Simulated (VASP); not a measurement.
Set up this calculation in VASP 6.6.1, as the native input.

```
Task                   : single point
Functional             : PBE
Dispersion             : D3(BJ)
Potentials or basis    : VASP PAW PBE potentials, release 64 (C, N, H)
Cutoff                 : 520 eV
k mesh                 : 1 × 1 × 1
Occupations            : fermi-dirac, width 0.05 eV
Spin                   : no spin polarisation
Dipole correction      : no
Further INCAR settings : LREAL = Auto; ALGO = Normal; EDIFF = 1e-06; NBANDS = 72
```

The structure of H3C2N lies in POSCAR:

```
H3C2N
1.0
    8.0517480000      0.0000000000      0.0000000000
    0.0000000000      8.0517480000      0.0000000000
    0.0000000000      0.0000000000      8.0517480000
C N H
12 6 18
Direct
    0.6928185035      0.3737946096      0.2857267763
    0.5694167279      0.4127302543      0.1538672100
    0.1167075770      0.6706618240      0.8789892580
    0.0610550653      0.6628250164      1.0432517262
    0.3628404664      0.1027106164     -0.0078119683
    0.4806906525      0.0571801303      0.1145713949
    0.8424257689      0.2737542208      0.8124322818
    0.9674793598      0.3038719046      0.6814793508
    0.8745678578      0.8604715398      0.5719503392
    0.7970939975      0.8456300421      0.7323006135
    0.3275562027      0.6184619787      0.4498153693
    0.4017015932      0.7376286491      0.5461671180
    0.4735120871      0.4824294054      0.0713137073
    0.0604961805      0.6769089147      1.1947592001
    0.5687709054      0.0065079036      0.2225603683
    1.0550007278      0.3137703763      0.5654300159
    0.7613377865      0.8293106044      0.8682089901
    0.4314963658      0.8416805891      0.6388923250
    0.7681189227      0.2668613076      0.2624771664
    0.7670135727      0.4753501972      0.3217313806
    0.6186110147      0.3227746323      0.3977769796
    0.2476729277      0.7033006994      0.8681096328
    0.0888254327      0.5486262114      0.8130781043
    0.0497531716      0.7756328191      0.8225791468
    0.4120347532      0.1066849087     -0.1395473380
    0.2862359825     -0.0152389270     -0.0061353137
    0.2774304412      0.2054336524      0.0170521979
    0.9015061077      0.2751576428      0.9382186328
    0.7152359960      0.3253455026      0.8104699750
    0.8195363293      0.1380072998      0.8273607172
    1.0154937785      0.8789768383      0.5767194900
    0.8297825516      0.7674358413      0.4866024123
    0.8218463866      0.9773902512      0.4992332100
    0.2202627305      0.6559072639      0.3714721325
    0.4203559277      0.5764959360      0.3508927502
    0.2810197239      0.5175770528      0.5345795720
```

One way to write it, as run:

INCAR

```
ALGO     = Normal         # electronic algorithm
EDIFF    = 1E-6           # SCF threshold, eV
ENCUT    = 520            # plane-wave cutoff, eV
GGA      = PE             # functional
ISIF     = 2              # what is computed and relaxed
ISMEAR   = -1             # smearing method
IVDW     = 12             # dispersion correction
LASPH    = True           # aspherical terms in the spheres
LCHARG   = False          # write CHGCAR
LREAL    = Auto         
LWAVE    = False          # write WAVECAR
NBANDS   = 72             # bands
NELM     = 60             # most SCF steps
PREC     = Accurate       # precision mode
SIGMA    = 0.05           # smearing width, eV
```

KPOINTS

```
k-points
0
Gamma
  1 1 1
```

Potentials or basis: VASP PAW PBE potentials, release 64 (C, N, H).

Run with:

```bash
$ cat potpaw_PBE.64/C/POTCAR potpaw_PBE.64/N/POTCAR potpaw_PBE.64/H/POTCAR > POTCAR
$ mpirun -np 1 vasp_gam > vasp.out
```

Results of the run:

- Pressure: -0.6 GPa
- Largest force: 7.561 eV/Å
- Band gap on the k mesh: 5.48 eV
- Dispersion energy per atom: -0.045 eV

Caveat: the k points lie up to 0.78 Å⁻¹ apart.

Run time: 100 s on 1 thread of Intel(R) Xeon(R) Platinum 8259CL CPU @ 2.50GHz (Skylake/Cascade Lake), on a shared host, peak memory 0.47 GiB.
